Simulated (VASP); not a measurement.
# Sr2SeS (R-3m) in VASP: a series of runs

The runs below take Sr2SeS through relaxation of cell and atoms, with LDA.

All numbers are computed with VASP 6.6.1; they aren't measurements. Logs are shortened: lines on timing, memory, paths and dates and some standing lists are left out, and cuts for length are marked.

## 1. The cell of the first run

The structure is trigonal, space group R-3m (No. 166). Conventional cell: a = 4.356 Å, b = 4.356 Å, c = 21.367 Å, α = 90.00°, β = 90.00°, γ = 120.00°. Within 4.0 Å of Sr (site symmetry 3m) lie 3 S at 3.05 Å and 3 Se at 3.12 Å. Within 4.1 Å of Se (site symmetry -3m) lie 6 Sr at 3.12 Å. Within 4.0 Å of S (site symmetry -3m) lie 6 Sr at 3.05 Å.

## 2. Relaxation of cell and atoms, LDA

INCAR reads:

```
SYSTEM = Sr2SeS
  PREC = Accurate
  ENCUT = 600
  EDIFF = 1E-6
  ISMEAR = 0
  SIGMA = 0.01
  LREAL = .FALSE.
  LASPH = .TRUE.
  NELM = 60
  ALGO = Normal
  ISIF = 3
  LWAVE = .FALSE.
  LCHARG = .FALSE.
  GGA = CA
  IBRION = 2
  NSW = 60
  EDIFFG = -0.005
```

KPOINTS reads:

```
Automatic mesh
0
G
  6 6 6
  0 0 0
```

POSCAR reads:

```
Sr2SeS
1.0
    2.1781500000      1.2575600000      7.1221700000
   -2.1781500000      1.2575600000      7.1221700000
    0.0000000000     -2.5151100000      7.1221700000
Sr Se S
2 1 1
Direct
    0.2471800000      0.2471800000      0.2471800000
    0.7528200000      0.7528200000      0.7528200000
    0.0000000000      0.0000000000      0.0000000000
    0.5000000000      0.5000000000      0.5000000000
```

Potentials or basis: VASP PAW LDA potentials, release 64 (Sr_sv, Se, S).

Command:

```
> cat potpaw_LDA.64/Sr_sv/POTCAR potpaw_LDA.64/Se/POTCAR potpaw_LDA.64/S/POTCAR > POTCAR
> mpirun -np 1 vasp_std > vasp.out
```

OUTCAR:

```text
SYSTEM = Sr2SeS
   PREC = Accurate
   ENCUT = 600
   EDIFF = 1E-6
   ISMEAR = 0
   LREAL = .FALSE.
   LASPH = .TRUE.
   NELM = 60
   ISIF = 3
   GGA = CA
   IBRION = 2
   NSW = 60
   EDIFFG = -0.005

 ion  position               nearest neighbor table
   1  0.247  0.247  0.247-   4 3.05   4 3.05   4 3.05   3 3.12   3 3.12   3 3.12   2 4.26   2 4.26
                             2 4.26   2 4.46   2 4.46   2 4.46
   2  0.753  0.753  0.753-   4 3.05   4 3.05   4 3.05   3 3.12   3 3.12   3 3.12   1 4.26   1 4.26
                             1 4.26   1 4.46   1 4.46   1 4.46
   3  0.000  0.000  0.000-   2 3.12   2 3.12   1 3.12   1 3.12   2 3.12   1 3.12
   4  0.500  0.500  0.500-   1 3.05   1 3.05   2 3.05   2 3.05   1 3.05   2 3.05

  LATTYP: Found a trigonal (rhomboedric) cell.
 ALAT       =     7.5532178629
 COS(alpha) =     0.8336808666

  Lattice vectors:

 A1 = (   2.1781500000,   1.2575600000,   7.1221700000)
 A2 = (  -2.1781500000,   1.2575600000,   7.1221700000)
 A3 = (   0.0000000000,  -2.5151100000,   7.1221700000)

Analysis of symmetry for initial positions (statically):
=====================================================================
 Subroutine PRICEL returns:
 Original cell was already a primitive cell.

 Routine SETGRP: Setting up the symmetry group for a
 trigonal (rhombohedral) supercell.

 Subroutine GETGRP returns: Found 12 space group operations
 (whereof 12 operations were pure point group operations)
 out of a pool of 12 trial point group operations.

The static configuration has the point symmetry D_3d.

Analysis of symmetry for dynamics (positions and initial velocities):
=====================================================================
 Subroutine PRICEL returns:
 Original cell was already a primitive cell.

 Routine SETGRP: Setting up the symmetry group for a
 trigonal (rhombohedral) supercell.

 Subroutine GETGRP returns: Found 12 space group operations
 (whereof 12 operations were pure point group operations)
 out of a pool of 12 trial point group operations.

The dynamic configuration has the point symmetry D_3d.

 Subroutine INISYM returns: Found 12 space group operations
 (whereof 12 operations are pure point group operations),
 and found     1 'primitive' translations

----------------------------------------------------------------------------------------

                                     Primitive cell

  volume of cell :     117.0520

  direct lattice vectors                    reciprocal lattice vectors
     2.178150000  1.257560000  7.122170000     0.229552602  0.132532132  0.046802153
    -2.178150000  1.257560000  7.122170000    -0.229552602  0.132532132  0.046802153
     0.000000000 -2.515110000  7.122170000     0.000000000 -0.265064265  0.046802339

  length of vectors
     7.553217863  7.553217863  7.553216786     0.269164642  0.269164642  0.269164491

  position of ions in fractional coordinates (direct lattice)
     0.247180000  0.247180000  0.247180000
     0.752820000  0.752820000  0.752820000
     0.000000000  0.000000000  0.000000000
     0.500000000  0.500000000  0.500000000

  ion indices of the primitive-cell ions
   primitive index   ion index
                 1           1
                 2           2
                 3           3
                 4           4

----------------------------------------------------------------------------------------

 KPOINTS: Automatic mesh

Automatic generation of k-mesh.
 Grid dimensions read from file:
 generate k-points for:    6    6    6

 Generating k-lattice:

  Cartesian coordinates                     Fractional coordinates (reciprocal lattice)
     0.038258767  0.022088689  0.007800359     0.166666667  0.000000000  0.000000000
    -0.038258767  0.022088689  0.007800359     0.000000000  0.166666667  0.000000000
     0.000000000 -0.044177377  0.007800390     0.000000000  0.000000000  0.166666667

  Length of vectors
     0.044860774  0.044860774  0.044860749

  Shift w.r.t. Gamma in fractional coordinates (k-lattice)
     0.000000000  0.000000000  0.000000000

 Subroutine IBZKPT returns following result:
 ===========================================

 Found     32 irreducible k-points:

 Following reciprocal coordinates:
            Coordinates               Weight
  0.000000  0.000000  0.000000      1.000000
  0.166667  0.000000 -0.000000      6.000000
  0.333333  0.000000  0.000000      6.000000
  0.500000  0.000000  0.000000      3.000000
  0.166667  0.166667 -0.000000      6.000000
  0.333333  0.166667  0.000000     12.000000
[... 16 lines left out ...]
  0.500000  0.500000  0.166667      6.000000
 -0.333333  0.500000  0.166667     12.000000
 [... further k-points ...]
   k-points           NKPTS =     32   k-points in BZ     NKDIM =     32   number of bands    NBANDS=     20
   number of dos      NEDOS =    301   number of ions     NIONS =      4
   total plane-waves  NPLWV = 216000
   dimension x,y,z NGX =    60 NGY =   60 NGZ =   60
   dimension x,y,z NGXF=   120 NGYF=  120 NGZF=  120
   ions per type =               2   1   1
   NGX,Y,Z   is equivalent  to a cutoff of  13.21, 13.21, 13.21 a.u.
   NGXF,Y,Z  is equivalent  to a cutoff of  26.41, 26.41, 26.41 a.u.
 SYSTEM =  Sr2SeS
   PREC   = accura    normal or accurate (medium, high low for compatibility)
   ISTART =      0    job   : 0-new  1-cont  2-samecut
   ICHARG =      2    charge: 1-file 2-atom 10-const
   ISPIN  =      1    spin polarized calculation?
   LNONCOLLINEAR =      F non collinear calculations
   LSORBIT =      F    spin-orbit coupling
   LASPH  =      T    aspherical Exc in radial PAW
   ENCUT  =  600.0 eV  44.10 Ry    6.64 a.u.  15.09 15.09 15.09*2*pi/ulx,y,z
   NELM   =     60;   NELMIN=  2; NELMDL= -5     # of ELM steps
   EDIFF  = 0.1E-05   stopping-criterion for ELM
   LREAL  =      F    real-space projection
   EDIFFG = -.5E-02   stopping-criterion for IOM
   NSW    =     60    number of steps for IOM
   IBRION =      2    ionic relax: 0-MD 1-quasi-New 2-CG
   NFREE  =      1    steps in history (QN), initial steepest desc. (CG)
   ISIF   =      3    stress and relaxation
   ISYM   =      2    0-nonsym 1-usesym 2-fastsym
   POTIM  = 0.5000    time-step for ionic-motion
   TEBEG  =    0.0;   TEEND  =   0.0 temperature during run
   PSTRESS=    0.0 pullay stress
   NELECT =      32.0000    total number of electrons
   NUPDOWN=      -1.0000    fix difference up-down
   EMIN   =  10.00;   EMAX   =-10.00  energy-range for DOS
   EFERMI =   0.00;   METHOD = LEGACY
   ISMEAR =     0;   SIGMA  =   0.01  broadening in eV -4-tet -1-fermi 0-gaus
   EFERMI_NEDOS =   21; number of points for ismear=-14 and -15
   IALGO  =     38    algorithm
   IMIX   =      4    mixing-type and parameters
     AMIX     =   0.40;   BMIX     =  1.00
     AMIX_MAG =   1.60;   BMIX_MAG =  1.00
  volume/ion in A,a.u.               =      29.26       197.48
  Fermi-wavevector in a.u.,A,eV,Ry     =   1.062507  2.007847 15.359908  1.128921
  Thomas-Fermi vector in A             =   2.197960
   LORBIT       =      0    0 simple, 1 ext, 2 COOP (PROOUT), +10 PAW based schemes
   GGA     = CA    functional components
   LHFCALC =     F    Hartree Fock is set to
   AEXX    =    0.0000 exact exchange contribution
   IVDW    =     0    specifies the selected vdW correction
   LEPSILON=     F    determine dielectric tensor
   LRPA    =     F    only Hartree local field effects (RPA)
 conjugate gradient relaxation of ions
 non-spin polarized calculation
 Gauss-broadening in eV      SIGMA  =   0.01
  energy-cutoff  :      600.00
  volume of cell :      117.05
 maximum number of plane-waves:      3933
   NGX = 31   NGY = 31   NGZ = 31

--------------------------------------- Ionic step        1  -------------------------------------------

 number of electron      31.9999999 magnetization

 Free energy of the ion-electron system (eV)
  ---------------------------------------------------
  ext. energy  EPLUGINS =         0.00000000
  ---------------------------------------------------
  free energy    TOTEN  =       -21.25600769 eV

  energy without entropy =      -21.25600769  energy(sigma->0) =      -21.25600769

------------------------ aborting loop because EDIFF is reached ----------------------------------------

  FORCE on cell =-STRESS in cart. coord.  units (eV):
  Direction    XX          YY          ZZ          XY          YZ          ZX
  --------------------------------------------------------------------------------------
  -------------------------------------------------------------------------------------
  Total       -2.3399507     -2.3399551     -2.3461514      0.0000000     -0.0000011      0.0000000
  in kB      -32.0286291    -32.0286890    -32.1135034      0.0000000     -0.0000150      0.0000000
  external PRESSURE =     -32.0569405 kB  Pullay stress =       0.0000000 kB
[... 95 lines left out ...]
  FREE ENERGIE OF THE ION-ELECTRON SYSTEM (eV)
  ---------------------------------------------------
  free  energy   TOTEN  =       -21.3395999322 eV

  energy  without entropy=      -21.3395999322  energy(sigma->0) =      -21.33959993

 E-fermi :   2.0782     XC(G=0):  -9.4542

 val. band max:        2.0301315471   @ k =   0.0000   0.0000   0.0000
 cond. band min:       3.9555163336   @ k =   0.5000   0.5000   0.0000
 fundamental gap:      1.9253847864
 Fermi energy:         2.0781644853

 k-point     1 :       0.0000    0.0000    0.0000
  band No.  band energies     occupation
      1     -31.4161      2.00000
      2     -31.3951      2.00000
      3     -13.9431      2.00000
      4     -13.5168      2.00000
      5     -13.5168      2.00000
      6     -13.4934      2.00000
[... 541 lines left out ...]
     19       8.0012      0.00000
     20       8.3822      0.00000

 [... further k-points ...]

[... ionic steps 4 to 9 ...]

--------------------------------------- Ionic step       10  -------------------------------------------

 number of electron      32.0000000 magnetization

------------------------ aborting loop because EDIFF is reached ----------------------------------------
[... 71 lines left out ...]
--------------------------------------- Ionic step       12  -------------------------------------------

 number of electron      32.0000000 magnetization

 Free energy of the ion-electron system (eV)
  ---------------------------------------------------
  ext. energy  EPLUGINS =         0.00000000
  ---------------------------------------------------
  free energy    TOTEN  =       -21.33961527 eV

  energy without entropy =      -21.33961527  energy(sigma->0) =      -21.33961527

 E-fermi :   2.0640     XC(G=0):  -9.4475

 val. band max:        2.0216733216   @ k =   0.0000   0.0000   0.0000
 cond. band min:       3.9488055077   @ k =   0.5000   0.5000   0.0000
 fundamental gap:      1.9271321861
 Fermi energy:         2.0639888589

 k-point     1 :       0.0000    0.0000    0.0000
  band No.  band energies     occupation
      1     -31.4325      2.00000
      2     -31.4116      2.00000
      3     -13.9558      2.00000
      4     -13.5324      2.00000
      5     -13.5324      2.00000
      6     -13.5092      2.00000
[... 541 lines left out ...]
     19       7.9836      0.00000
     20       8.3617      0.00000

 [... further k-points ...]

------------------------ aborting loop because EDIFF is reached ----------------------------------------

  FORCE on cell =-STRESS in cart. coord.  units (eV):
  Direction    XX          YY          ZZ          XY          YZ          ZX
  --------------------------------------------------------------------------------------
  -------------------------------------------------------------------------------------
  Total        0.0075773      0.0075773      0.0028001      0.0000000      0.0000000      0.0000000
  in kB        0.1111503      0.1111505      0.0410737      0.0000000      0.0000000      0.0000000
  external PRESSURE =       0.0877915 kB  Pullay stress =       0.0000000 kB
[... 19 lines left out ...]
  FREE ENERGIE OF THE ION-ELECTRON SYSTEM (eV)
  ---------------------------------------------------
  free  energy   TOTEN  =       -21.3396152659 eV

  energy  without entropy=      -21.3396152659  energy(sigma->0) =      -21.33961527

 reached required accuracy - stopping structural energy minimisation
```

It took 13 min on 1 thread of Intel Xeon Platinum 8259CL at 2.50GHz (Skylake/Cascade Lake), shared host; peak memory 0.46 GiB.

Results:

```yaml
Free_energy: -21.3396 eV
Relaxed_volume: 27.31 Å³/atom
Relaxed_cell: a = 7.380 Å, b = 7.380 Å, c = 7.380 Å, α = 33.53°, β = 33.53°, γ = 33.53°
Space_group_after_relaxing_to_0.1_Å: R-3m (No. 166)
Energy_gained_by_relaxing: 20.9 meV/atom
Ionic_steps: 12
Pressure_after_relaxing: 0.0 GPa
Band_gap_on_the_k_mesh: 1.93 eV (least direct gap 2.47 eV)
```

The path:
| step | energy change (eV) | largest force (eV/Å) | pressure (GPa) | volume (Å³) |
| --- | --- | --- | --- | --- |
| 1 | 0.0000 | 0.0102 | -3.21 | 117.05 |
| 2 | -0.0784 | 0.0184 | 0.93 | 107.41 |
| 3 | -0.0836 | 0.0124 | 0.00 | 109.20 |
| 4 | -0.0835 | 0.0129 | 0.08 | 109.04 |
| 5 | -0.0836 | 0.0063 | -0.01 | 109.24 |
| 6 | -0.0836 | 0.0065 | -0.02 | 109.24 |
| 7 | -0.0836 | 0.0074 | -0.01 | 109.21 |
| 8 | -0.0836 | 0.0079 | 0.00 | 109.19 |
| 9 | -0.0836 | 0.0075 | 0.02 | 109.20 |
| 10 | -0.0836 | 0.0074 | 0.01 | 109.20 |
| 11 | -0.0836 | 0.0061 | 0.02 | 109.21 |
| 12 | -0.0836 | 0.0017 | 0.01 | 109.22 |

Final structure:
```xyz
4
Lattice="2.1286 1.2290 6.9587 -2.1286 1.2290 6.9587 0.0000 -2.4579 6.9587" Properties=species:S:1:pos:R:3 pbc="T T T"
Sr    0.0000    0.0000    5.1591
Sr    0.0000    0.0000   15.7169
Se    0.0000    0.0000    0.0000
S     0.0000    0.0000   10.4380
```

## 3. Relaxation of cell and atoms, LDA, target pressure 10 GPa, at which the enthalpy is minimised

INCAR reads:

```
PREC = Accurate
ENCUT = 600
EDIFF = 1E-6
ISMEAR = 0
SIGMA = 0.01
LREAL = False
LASPH = True
NELM = 60
ALGO = Normal
ISIF = 3
LWAVE = False
LCHARG = False
GGA = CA
IBRION = 2
NSW = 60
EDIFFG = -0.005
PSTRESS = 100.0
```

KPOINTS reads:

```
Automatic mesh
0
Gamma
  6 6 6
```

POSCAR is that of step 2.

Potentials or basis: VASP PAW LDA potentials, release 64 (Sr_sv, Se, S).

Command:

```
> cat potpaw_LDA.64/Sr_sv/POTCAR potpaw_LDA.64/Se/POTCAR potpaw_LDA.64/S/POTCAR > POTCAR
> mpirun -np 1 vasp_std > vasp.out
```

Wall time 16 min (1 thread of Intel Xeon Platinum 8259CL at 2.50GHz (Skylake/Cascade Lake), shared host); peak memory 0.48 GiB.

Results (log left out):

| Quantity | Value |
| --- | --- |
| Free energy | -20.9514 eV |
| Relaxed volume | 23.79 Å³/atom |
| Relaxed cell | a = 7.048 Å, b = 7.048 Å, c = 7.048 Å, α = 33.53°, β = 33.53°, γ = 33.53° |
| Space group after relaxing (to 0.1 Å) | R-3m (No. 166) |
| Energy change on relaxing (the run minimises the enthalpy) | +76.2 meV/atom |
| Ionic steps | 9 |
| Pressure after relaxing | 10.0 GPa |
| Band gap on the k mesh | 1.52 eV (least direct gap 2.08 eV) |

Step by step:
| step | energy change (eV) | largest force (eV/Å) | pressure (GPa) | volume (Å³) |
| --- | --- | --- | --- | --- |
| 1 | 0.0000 | 0.0102 | -3.21 | 117.05 |
| 2 | 2.0355 | 0.1549 | 31.13 | 80.76 |
| 3 | 0.2755 | 0.0585 | 9.53 | 95.64 |
| 4 | 0.2998 | 0.0603 | 9.93 | 95.24 |
| 5 | 0.3255 | 0.0623 | 10.34 | 94.83 |
| 6 | 0.2859 | 0.0216 | 9.70 | 95.46 |
| 7 | 0.3011 | 0.0374 | 9.95 | 95.21 |
| 8 | 0.3033 | 0.0135 | 9.98 | 95.18 |
| 9 | 0.3046 | 0.0007 | 10.00 | 95.16 |

Final structure:
```
CELL_PARAMETERS angstrom
2.03308 1.17380 6.64566
-2.03308 1.17380 6.64566
0.00000 -2.34760 6.64566
ATOMIC_POSITIONS crystal
Sr 0.24697 0.24697 0.24697
Sr 0.75303 0.75303 0.75303
Se 0.00000 0.00000 0.00000
S 0.50000 0.50000 0.50000
```

Levels at points of the mesh, in eV from the valence-band top:
```tsv
k point	band 12	band 13	band 14	band 15	band 16	band 17	band 18	band 19	band 20
(0.00, 0.00, 0.00)	-1.71	-1.71	-0.08	0.00	0.00	3.79	3.79	3.80	4.03
(0.50, 0.00, 0.00)	-2.37	-1.63	-1.42	-1.41	-0.93	3.16	3.46	6.56	7.04
(0.50, 0.50, 0.00)	-1.78	-1.70	-1.64	-0.62	-0.56	1.52	5.19	6.31	6.56
(0.50, 0.50, 0.50)	-1.94	-1.32	-1.32	-0.69	-0.69	3.96	4.01	4.73	4.73
```

Caveat: the cell is relaxed towards a set pressure, so the run minimises the enthalpy, not the energy; the volume moved by over 15 % at a fixed basis, so the end points are rough.

## 4. Relaxation of cell and atoms, LDA, target pressure 20 GPa, at which the enthalpy is minimised

INCAR reads:

```
ALGO = Normal ; EDIFF = 1E-7
EDIFFG = -0.005 ; ENCUT = 600
IBRION = 2 ; ISIF = 3
ISMEAR = 0 ; LASPH = T
LCHARG = F ; LREAL = F
LWAVE = F ; NELM = 60
NSW = 60 ; PREC = Accurate
PSTRESS = 200.0 ; SIGMA = 0.01
```

KPOINTS reads:

```
k-points
0
Gamma
  6 6 6
```

POSCAR is that of step 3.

Command:

```
> cat potpaw_LDA.64/Sr_sv/POTCAR potpaw_LDA.64/Se/POTCAR potpaw_LDA.64/S/POTCAR > POTCAR
> mpirun -np 1 vasp_std > vasp.out
```

Wall time 15 min (1 thread of Intel Xeon Platinum 8259CL at 2.50GHz (Skylake/Cascade Lake), shared host); peak memory 0.48 GiB.

It converged, with:

```yaml
Free_energy: -20.2047 eV
Relaxed_volume: 21.75 Å³/atom
Relaxed_cell: a = 6.841 Å, b = 6.841 Å, c = 6.841 Å, α = 33.53°, β = 33.53°, γ = 33.53°
Space_group_after_relaxing_to_0.1_Å: R-3m (No. 166)
Energy_change_on_relaxing_the_run_minimises_the_enthalpy: +262.8 meV/atom
Ionic_steps: 7
Pressure_after_relaxing: 20.0 GPa
Band_gap_on_the_k_mesh: 1.18 eV (least direct gap 1.73 eV)
```

Step by step:
| step | energy change (eV) | largest force (eV/Å) | pressure (GPa) | volume (Å³) |
| --- | --- | --- | --- | --- |
| 1 | 0.0000 | 0.0101 | -3.21 | 117.05 |
| 2 | 11.0846 | 0.4831 | 118.03 | 58.91 |
| 3 | 0.7197 | 0.0853 | 15.88 | 89.97 |
| 4 | 0.9492 | 0.0980 | 18.78 | 87.85 |
| 5 | 1.0511 | 0.1034 | 20.02 | 87.00 |
| 6 | 1.0511 | 0.0285 | 20.02 | 87.00 |
| 7 | 1.0513 | 0.0005 | 20.02 | 87.00 |

Final structure:
```
Sr Se S
1.0
     1.97325    1.13926    6.44989
    -1.97325    1.13926    6.44989
     0.00000   -2.27851    6.44989
Sr Se S
2 1 1
Cartesian
  0.0000 0.0000 4.7768
  0.0000 0.0000 14.5729
  0.0000 0.0000 0.0000
  0.0000 0.0000 9.6748
```

Levels at points of the mesh, in eV from the valence-band top:
| k point | band 12 | band 13 | band 14 | band 15 | band 16 | band 17 | band 18 | band 19 | band 20 |
| --- | --- | --- | --- | --- | --- | --- | --- | --- | --- |
| (0.00, 0.00, 0.00) | -1.98 | -1.98 | -0.09 | 0.00 | 0.00 | 3.64 | 3.64 | 3.66 | 4.60 |
| (0.50, 0.00, 0.00) | -2.57 | -1.77 | -1.57 | -1.55 | -1.06 | 3.01 | 3.35 | 6.86 | 7.35 |
| (0.50, 0.50, 0.00) | -1.97 | -1.94 | -1.73 | -0.61 | -0.55 | 1.18 | 5.36 | 6.42 | 6.84 |
| (0.50, 0.50, 0.50) | -2.11 | -1.53 | -1.53 | -0.84 | -0.84 | 3.92 | 4.00 | 4.67 | 4.67 |

Caveat: the cell is relaxed towards a set pressure, so the run minimises the enthalpy, not the energy; the volume moved by over 15 % at a fixed basis, so the end points are rough. A k mesh can miss the band edges.

## 5. The runs side by side

```tsv
cell	gap on the mesh (eV)	pressure (GPa)
relaxed	1.93	0.0
relaxed to 10 GPa	1.52	10.0
relaxed to 20 GPa	1.18	20.0
```

Alike in all rows: task relaxation of cell and atoms; level LDA; potentials or basis VASP PAW LDA potentials, release 64 (Sr_sv, Se, S); no spin polarisation; k mesh 6 × 6 × 6; cutoff (eV) 600; smearing gaussian 0.01 eV.

Caveats: the cell is relaxed towards a set pressure, so the run minimises the enthalpy, not the energy (at least some runs); the volume moved by over 15 % at a fixed basis, so the end points are rough (at least some runs).

Absolute energies hang on the potentials; compare differences alone.
